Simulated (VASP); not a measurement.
# Nb (Im-3m) in VASP: further runs

Aim: see how the results for Nb move with the level of theory and the settings. Levels: LDA, PBEsol, PBE, r2SCAN. Tasks: electric field gradients.

Program: VASP 6.6.1. These are calculated values, not measurements. Logs are shortened: lines on timing, memory, paths and dates and some standing lists are left out, and cuts for length are marked.

### 1 The cell of the first run

It takes space group Im-3m (No. 229, cubic). The conventional cell has a = 3.310 Å, b = 3.310 Å, c = 3.310 Å, α = 90.00°, β = 90.00°, γ = 90.00°. Within 3.8 Å of Nb (site symmetry m-3m) lie 14 Nb at 2.87 to 3.31 Å.

### 2 Electric field gradients, LDA

File INCAR:

```
ALGO = Normal
EDIFF = 1E-8
ENCUT = 520
ISIF = 2
ISMEAR = -1
LASPH = T
LCHARG = F
LEFG = T
LREAL = F
LWAVE = F
NBANDS = 12
NELM = 60
PREC = Accurate
SIGMA = 0.08
```

File KPOINTS:

```
k-points
0
Gamma
  16 16 16
```

File POSCAR:

```
Nb
1.0
   -1.6549121188      1.6549121188      1.6549121188
    1.6549121188     -1.6549121188      1.6549121188
    1.6549121188      1.6549121188     -1.6549121188
Nb
1
Direct
    0.0000000000      0.0000000000      0.0000000000
```

Potentials or basis: VASP PAW LDA potentials, release 64 (Nb_sv).

On the command line:

```
cat potpaw_LDA.64/Nb_sv/POTCAR > POTCAR
mpirun -np 1 vasp_std > vasp.out
```

OUTCAR:

```text
EDIFF = 1E-8
   ENCUT = 520
   ISIF = 2
   ISMEAR = -1
   LASPH = T
   LREAL = F
   NELM = 60
   PREC = Accurate

 ion  position               nearest neighbor table
   1  0.000  0.000  0.000-

  LATTYP: Found a body centered cubic cell.
 ALAT       =     3.3098242376

  Lattice vectors:

 A1 = (  -1.6549121188,   1.6549121188,   1.6549121188)
 A2 = (   1.6549121188,  -1.6549121188,   1.6549121188)
 A3 = (   1.6549121188,   1.6549121188,  -1.6549121188)

Analysis of symmetry for initial positions (statically):
=====================================================================
 Subroutine PRICEL returns:
 Original cell was already a primitive cell.

 Routine SETGRP: Setting up the symmetry group for a
 body centered cubic supercell.

 Subroutine GETGRP returns: Found 48 space group operations
 (whereof 48 operations were pure point group operations)
 out of a pool of 48 trial point group operations.

The static configuration has the point symmetry O_h .

Analysis of symmetry for dynamics (positions and initial velocities):
=====================================================================
 Subroutine PRICEL returns:
 Original cell was already a primitive cell.

 Routine SETGRP: Setting up the symmetry group for a
 body centered cubic supercell.

 Subroutine GETGRP returns: Found 48 space group operations
 (whereof 48 operations were pure point group operations)
 out of a pool of 48 trial point group operations.

The dynamic configuration has the point symmetry O_h .

 Subroutine INISYM returns: Found 48 space group operations
 (whereof 48 operations are pure point group operations),
 and found     1 'primitive' translations

----------------------------------------------------------------------------------------

                                     Primitive cell

  volume of cell :      18.1295

  direct lattice vectors                    reciprocal lattice vectors
    -1.654912119  1.654912119  1.654912119     0.000000000  0.302130847  0.302130847
     1.654912119 -1.654912119  1.654912119     0.302130847  0.000000000  0.302130847
     1.654912119  1.654912119 -1.654912119     0.302130847  0.302130847  0.000000000

  length of vectors
     2.866391872  2.866391872  2.866391872     0.427277541  0.427277541  0.427277541

  position of ions in fractional coordinates (direct lattice)
     0.000000000  0.000000000  0.000000000

  ion indices of the primitive-cell ions
   primitive index   ion index
                 1           1

----------------------------------------------------------------------------------------

 KPOINTS: k-points

Automatic generation of k-mesh.
 Grid dimensions read from file:
 generate k-points for:   16   16   16

 Generating k-lattice:

  Cartesian coordinates                     Fractional coordinates (reciprocal lattice)
     0.000000000  0.018883178  0.018883178     0.062500000  0.000000000  0.000000000
     0.018883178  0.000000000  0.018883178     0.000000000  0.062500000  0.000000000
     0.018883178  0.018883178  0.000000000     0.000000000  0.000000000  0.062500000

  Length of vectors
     0.026704846  0.026704846  0.026704846

  Shift w.r.t. Gamma in fractional coordinates (k-lattice)
     0.000000000  0.000000000  0.000000000

 Subroutine IBZKPT returns following result:
 ===========================================

 Found    145 irreducible k-points:

 Following reciprocal coordinates:
            Coordinates               Weight
  0.000000  0.000000  0.000000      1.000000
  0.062500  0.000000  0.000000     12.000000
  0.125000  0.000000  0.000000     12.000000
  0.187500  0.000000  0.000000     12.000000
  0.250000  0.000000  0.000000     12.000000
  0.312500  0.000000  0.000000     12.000000
[... 16 lines left out ...]
  0.187500  0.187500  0.000000     24.000000
  0.250000  0.187500  0.000000     48.000000
 [... further k-points ...]
   k-points           NKPTS =    145   k-points in BZ     NKDIM =    145   number of bands    NBANDS=     12
   number of dos      NEDOS =    301   number of ions     NIONS =      1
   total plane-waves  NPLWV =  13824
   dimension x,y,z NGX =    24 NGY =   24 NGZ =   24
   dimension x,y,z NGXF=    48 NGYF=   48 NGZF=   48
   ions per type =               1
   NGX,Y,Z   is equivalent  to a cutoff of  13.92, 13.92, 13.92 a.u.
   NGXF,Y,Z  is equivalent  to a cutoff of  27.84, 27.84, 27.84 a.u.
 SYSTEM =  unknown system
   PREC   = accura    normal or accurate (medium, high low for compatibility)
   ISTART =      0    job   : 0-new  1-cont  2-samecut
   ICHARG =      2    charge: 1-file 2-atom 10-const
   ISPIN  =      1    spin polarized calculation?
   LNONCOLLINEAR =      F non collinear calculations
   LSORBIT =      F    spin-orbit coupling
   LASPH  =      T    aspherical Exc in radial PAW
   ENCUT  =  520.0 eV  38.22 Ry    6.18 a.u.   5.33  5.33  5.33*2*pi/ulx,y,z
   NELM   =     60;   NELMIN=  2; NELMDL= -5     # of ELM steps
   EDIFF  = 0.1E-07   stopping-criterion for ELM
   LREAL  =      F    real-space projection
   EDIFFG = 0.1E-06   stopping-criterion for IOM
   NSW    =      0    number of steps for IOM
   IBRION =     -1    ionic relax: 0-MD 1-quasi-New 2-CG
   NFREE  =      0    steps in history (QN), initial steepest desc. (CG)
   ISIF   =      2    stress and relaxation
   ISYM   =      2    0-nonsym 1-usesym 2-fastsym
   POTIM  = 0.5000    time-step for ionic-motion
   TEBEG  =    0.0;   TEEND  =   0.0 temperature during run
   PSTRESS=    0.0 pullay stress
   NELECT =      13.0000    total number of electrons
   NUPDOWN=      -1.0000    fix difference up-down
   EMIN   =  10.00;   EMAX   =-10.00  energy-range for DOS
   EFERMI =   0.00;   METHOD = LEGACY
   ISMEAR =    -1;   SIGMA  =   0.08  broadening in eV -4-tet -1-fermi 0-gaus
   EFERMI_NEDOS =   21; number of points for ismear=-14 and -15
   IALGO  =     38    algorithm
   IMIX   =      4    mixing-type and parameters
     AMIX     =   0.40;   BMIX     =  1.00
     AMIX_MAG =   1.60;   BMIX_MAG =  1.00
  volume/ion in A,a.u.               =      18.13       122.34
  Fermi-wavevector in a.u.,A,eV,Ry     =   1.465304  2.769023 29.213277  2.147115
  Thomas-Fermi vector in A             =   2.581177
   LORBIT       =      0    0 simple, 1 ext, 2 COOP (PROOUT), +10 PAW based schemes
   GGA     = CA    functional components
   LHFCALC =     F    Hartree Fock is set to
   AEXX    =    0.0000 exact exchange contribution
   IVDW    =     0    specifies the selected vdW correction
   LEPSILON=     F    determine dielectric tensor
   LRPA    =     F    only Hartree local field effects (RPA)
 non-spin polarized calculation
  energy-cutoff  :      520.00
  volume of cell :       18.13
 maximum number of plane-waves:       496
 NGX is ok and might be reduce to    24
   NGX = 11   NGY = 11   NGZ = 11

 number of electron      13.0000000 magnetization

 Free energy of the ion-electron system (eV)
  ---------------------------------------------------
  ext. energy  EPLUGINS =         0.00000000
  ---------------------------------------------------
  free energy    TOTEN  =       -11.24091778 eV

  energy without entropy =      -11.21008172  energy(sigma->0) =      -11.22549975

 E-fermi :  10.9073     XC(G=0): -12.6810

 val. band max:       10.9044371436   @ k =  -0.4375   0.5000   0.1875
 cond. band min:      10.9089567854   @ k =   0.3125   0.1875   0.1250
 fundamental gap:      0.0045196418
 Fermi energy:        10.9072876544

 k-point     1 :       0.0000    0.0000    0.0000
  band No.  band energies     occupation
      1     -43.1694      2.00000
      2     -18.6330      2.00000
      3     -18.6330      2.00000
      4     -18.6330      2.00000
      5       4.9866      2.00000
      6      11.2428      0.02971
      7      11.2428      0.02971
      8      11.2428      0.02971
      9      14.1221      0.00000
     10      14.1221      0.00000
     11      25.1228      0.00000
     12      25.1228      0.00000

 k-point     2 :       0.0625    0.0000    0.0000
  band No.  band energies     occupation
      1     -43.1603      2.00000
      2     -18.6886      2.00000
      3     -18.6499      2.00000
      4     -18.6335      2.00000
      5       5.1474      2.00000
      6      11.1442      0.09836
      7      11.2201      0.03929
      8      11.3965      0.00441
      9      13.9706      0.00000
     10      14.1224      0.00000
     11      25.2549      0.00000
     12      25.4006      0.00000

 k-point     3 :       0.1250    0.0000    0.0000
  band No.  band energies     occupation
      1     -43.1342      2.00000
      2     -18.8446      2.00000
      3     -18.6977      2.00000
      4     -18.6348      2.00000
      5       5.6028      2.00000
      6      10.8774      1.18473
      7      11.1189      0.13252
      8      11.8508      0.00002
      9      13.6759      0.00000
     10      14.1336      0.00000
     11      25.5575      0.00000
     12      26.2022      0.00000
[... 286 lines left out ...]
 k-point    23 :       0.1875    0.1875    0.0000
  band No.  band energies     occupation
      1     -42.9903      2.00000
      2     -19.5586      2.00000
      3     -18.9580      2.00000
      4     -18.7323      2.00000
      5       7.8943      2.00000
      6       9.8389      2.00000
      7      10.2397      1.99952
      8      13.3390      0.00000
      9      14.7668      0.00000
     10      15.4504      0.00000
     11      24.9149      0.00000
     12      26.3070      0.00000

 k-point    24 :       0.2500    0.1875    0.0000
  band No.  band energies     occupation
      1     -42.9530      2.00000
      2     -19.6934      2.00000
      3     -19.0707      2.00000
      4     -18.7503      2.00000
      5       8.1878      2.00000
      6       9.6162      2.00000
      7      10.4774      1.99077
      8      13.5632      0.00000
      9      14.8808      0.00000
     10      16.7827      0.00000
     11      23.8711      0.00000
     12      25.5234      0.00000

 [... further k-points ...]

------------------------ aborting loop because EDIFF is reached ----------------------------------------

  FORCE on cell =-STRESS in cart. coord.  units (eV):
  Direction    XX          YY          ZZ          XY          YZ          ZX
  --------------------------------------------------------------------------------------
  -------------------------------------------------------------------------------------
  Total       -1.1272357     -1.1272357     -1.1272357     -0.0000000     -0.0000000     -0.0000000
  in kB      -99.6186199    -99.6186199    -99.6186199     -0.0000000     -0.0000000     -0.0000000
  external PRESSURE =     -99.6186199 kB  Pullay stress =       0.0000000 kB

 VOLUME and BASIS-vectors are now :
 -----------------------------------------------------------------------------
  energy-cutoff  :      520.00
  volume of cell :       18.13
      direct lattice vectors                 reciprocal lattice vectors
    -1.654912119  1.654912119  1.654912119     0.000000000  0.302130847  0.302130847
     1.654912119 -1.654912119  1.654912119     0.302130847  0.000000000  0.302130847
     1.654912119  1.654912119 -1.654912119     0.302130847  0.302130847  0.000000000

 POSITION                                       TOTAL-FORCE (eV/Angst)
 -----------------------------------------------------------------------------------
      0.00000      0.00000      0.00000         0.000000      0.000000      0.000000
 -----------------------------------------------------------------------------------
    total drift:                                0.000000      0.000000     -0.000000

  FREE ENERGIE OF THE ION-ELECTRON SYSTEM (eV)
  ---------------------------------------------------
  free  energy   TOTEN  =       -11.2409177777 eV

  energy  without entropy=      -11.2100817190  energy(sigma->0) =      -11.22549975

 Electric field gradients (V/A^2)
---------------------------------------------------------------------
 ion       V_xx      V_yy      V_zz      V_xy      V_xz      V_yz
---------------------------------------------------------------------
   1      -0.000    -0.000    -0.000    -0.000    -0.000    -0.000
---------------------------------------------------------------------

 Electric field gradients after diagonalization (V/A^2)
 (convention: |V_zz| > |V_xx| > |V_yy|)
----------------------------------------------------------------------
 ion       V_xx      V_yy      V_zz     asymmetry (V_yy - V_xx)/ V_zz
----------------------------------------------------------------------
   1       0.000     0.000    -0.000       0.000
----------------------------------------------------------------------

           NMR quadrupolar parameters

 Cq : quadrupolar parameter    Cq=e*Q*V_zz/h
 eta: asymmetry parameters     (V_yy - V_xx)/ V_zz
 Q  : nuclear electric quadrupole moment in mb (millibarn)
----------------------------------------------------------------------
 ion       Cq(MHz)       eta       Q (mb)
----------------------------------------------------------------------
   1      -0.000       0.000       1.000
----------------------------------------------------------------------
```

Run time: 11 s. Hardware: 1 thread of Intel Xeon 6975P-C (Granite Rapids), shared host; peak memory 0.15 GiB.

What came out:

```
Free energy : -11.2409 eV
Pressure    : -10.0 GPa
```

Caveat: without QUAD_EFG the Cq values of the log hold for a quadrupole moment of 1 mb, not for the nuclei.

### 3 Electric field gradients, PBEsol

File INCAR:

```
SYSTEM = Nb
ALGO = Normal
EDIFF = 1E-8
ENCUT = 520
GGA = PS
ISIF = 2
ISMEAR = -1
LASPH = .True.
LCHARG = .False.
LEFG = .True.
LREAL = .False.
LWAVE = .False.
NBANDS = 12
NELM = 100
PREC = Accurate
SIGMA = 0.08
```

File KPOINTS:

```
k-points
0
Gamma
  16 16 16
  0 0 0
```

POSCAR is that of step 2.

Potentials or basis: VASP PAW PBE potentials, release 64 (Nb_sv).

On the command line:

```
cat potpaw_PBE.64/Nb_sv/POTCAR > POTCAR
mpirun -np 1 vasp_std > vasp.out
```

OUTCAR:

```text
SYSTEM = Nb
   EDIFF = 1E-8
   ENCUT = 520
   GGA = PS
   ISIF = 2
   ISMEAR = -1
   LASPH = .True.
   LREAL = .False.
   NELM = 100
   PREC = Accurate

 ion  position               nearest neighbor table
   1  0.000  0.000  0.000-

  LATTYP: Found a body centered cubic cell.
 ALAT       =     3.3098242376

  Lattice vectors:

 A1 = (  -1.6549121188,   1.6549121188,   1.6549121188)
 A2 = (   1.6549121188,  -1.6549121188,   1.6549121188)
 A3 = (   1.6549121188,   1.6549121188,  -1.6549121188)

Analysis of symmetry for initial positions (statically):
=====================================================================
 Subroutine PRICEL returns:
 Original cell was already a primitive cell.

 Routine SETGRP: Setting up the symmetry group for a
 body centered cubic supercell.

 Subroutine GETGRP returns: Found 48 space group operations
 (whereof 48 operations were pure point group operations)
[... 540 lines left out ...]

 VOLUME and BASIS-vectors are now :
 -----------------------------------------------------------------------------
  energy-cutoff  :      520.00
  volume of cell :       18.13
      direct lattice vectors                 reciprocal lattice vectors
    -1.654912119  1.654912119  1.654912119     0.000000000  0.302130847  0.302130847
     1.654912119 -1.654912119  1.654912119     0.302130847  0.000000000  0.302130847
     1.654912119  1.654912119 -1.654912119     0.302130847  0.302130847  0.000000000

 POSITION                                       TOTAL-FORCE (eV/Angst)
 -----------------------------------------------------------------------------------
      0.00000      0.00000      0.00000        -0.000000      0.000000     -0.000000
 -----------------------------------------------------------------------------------
    total drift:                                0.000000      0.000000      0.000000

  FREE ENERGIE OF THE ION-ELECTRON SYSTEM (eV)
  ---------------------------------------------------
  free  energy   TOTEN  =       -10.9567973574 eV

  energy  without entropy=      -10.9259252972  energy(sigma->0) =      -10.94136133

 Electric field gradients (V/A^2)
---------------------------------------------------------------------
 ion       V_xx      V_yy      V_zz      V_xy      V_xz      V_yz
---------------------------------------------------------------------
   1       0.000    -0.000    -0.000    -0.000    -0.000    -0.000
---------------------------------------------------------------------

 Electric field gradients after diagonalization (V/A^2)
 (convention: |V_zz| > |V_xx| > |V_yy|)
----------------------------------------------------------------------
 ion       V_xx      V_yy      V_zz     asymmetry (V_yy - V_xx)/ V_zz
----------------------------------------------------------------------
   1       0.000     0.000    -0.000       0.000
----------------------------------------------------------------------

           NMR quadrupolar parameters

 Cq : quadrupolar parameter    Cq=e*Q*V_zz/h
 eta: asymmetry parameters     (V_yy - V_xx)/ V_zz
 Q  : nuclear electric quadrupole moment in mb (millibarn)
----------------------------------------------------------------------
 ion       Cq(MHz)       eta       Q (mb)
----------------------------------------------------------------------
   1      -0.000       0.000       1.000
----------------------------------------------------------------------
```

stdout:

```text
POSCAR found type information on POSCAR Nb
 POSCAR found :  1 types and       1 ions
 scaLAPACK will be used
 -----------------------------------------------------------------------------
|                                                                             |
|                                                                             |
|     You enforced a specific xc type in the INCAR file but a different       |
|     I HOPE YOU KNOW WHAT YOU ARE DOING!                                     |
|                                                                             |
 -----------------------------------------------------------------------------

 LDA part: xc-table for (Slater+PW92), standard interpolation
 POSCAR, INCAR and KPOINTS ok, starting setup
 FFT: planning ... GRIDC
 FFT: planning ... GRID_SOFT
 FFT: planning ... GRID
 WAVECAR not read
 entering main loop
ion   1
```

Run time: 11 s. Hardware: 1 thread of Intel Xeon 6975P-C (Granite Rapids), shared host; peak memory 0.15 GiB.

Results:

| Quantity | Value |
| --- | --- |
| Free energy | -10.9568 eV |
| Pressure | -6.3 GPa |

Levels at points of the mesh, in eV from the Fermi level:
| k point | band 4 | band 5 | band 6 | band 7 | band 8 | band 9 |
| --- | --- | --- | --- | --- | --- | --- |
| (0.00, 0.00, 0.00) | -29.61 | -5.97 | 0.36 | 0.36 | 0.36 | 3.25 |
| (0.50, 0.00, 0.00) | -29.63 | -3.72 | -1.65 | 2.24 | 3.28 | 3.96 |
| (0.50, 0.50, 0.50) | -30.53 | -3.71 | -3.71 | 5.59 | 5.59 | 5.59 |

Caveat: without QUAD_EFG the Cq values of the log hold for a quadrupole moment of 1 mb, not for the nuclei; the PAW data sets were made with another functional, which shifts forces and pressure a little.

[end of part 1 of 3]
